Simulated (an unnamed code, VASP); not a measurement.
**Two plane-wave programs on Sc**

The input INCAR:

```
  PREC = Accurate
  ENCUT = 600
  EDIFF = 1E-6
  ISMEAR = 0
  SIGMA = 0.05
  LREAL = False
  LASPH = True
  NELM = 80
  ALGO = Normal
  ISIF = 3
  LWAVE = False
  LCHARG = False
  GGA = PS
  IBRION = 2
  NSW = 80
  EDIFFG = -0.01
```

The input KPOINTS:

```
regular mesh
0
Gamma
  14 14 8
```

The input POSCAR:

```
Sc
1.0
    3.3100000000      0.0000000000      0.0000000000
   -1.6550000000      2.8665440865      0.0000000000
    0.0000000000      0.0000000000      5.2761400000
Sc
2
Direct
    0.3333333333      0.6666666667      0.7500000000
    0.6666666667      0.3333333333      0.2500000000
```

Input for the unnamed code:

```yaml
crystal:
  lattice:
    - [3.31, 0.0, 0.0]
    - [-1.655, 2.8665440865, 0.0]
    - [0.0, 0.0, 5.27614]
  atoms:
    - { symbol: Sc, position: [0.3333333333, 0.6666666667, 0.75] }
    - { symbol: Sc, position: [0.6666666667, 0.3333333333, 0.25] }
basis:
  ecutwfc: 420
  ecutrho_ratio: 4
kpoints:
  mp_grid: { grid: [14, 14, 8] }
hamiltonian:
  xc: pbesol
scf:
  occupations: { method: gaussian, width: 0.05 }
output:
  forces: true
  stress: true
  eigenvalues: true
relax:
  f_tol: 0.01
  max_steps: 60
  cell: { stress_tol: 0.15 }
```

Alike in both runs: task relaxation of cell and atoms; functional PBEsol; k mesh 14 × 14 × 8; occupations gaussian, width 0.05 eV; no spin polarisation.

```csv
,VASP,unnamed code
version,VASP 6.6.1,unnamed code
potentials or method,"VASP PAW PBE potentials, release 64 (Sc_sv)","scalar-relativistic, plane waves, PAW"
plane-wave cutoff (eV),600,420
valence electrons in the cell,22,22
```

```tsv
	VASP	unnamed code	unnamed code less VASP
relaxed volume (Å³/atom)	23.62	23.61	-0.013
relaxed length of the cell vector where the two differ most in proportion (Å)	5.082	5.085	+0.0028
```

VASP's potentials were made for PBE, not for PBEsol.
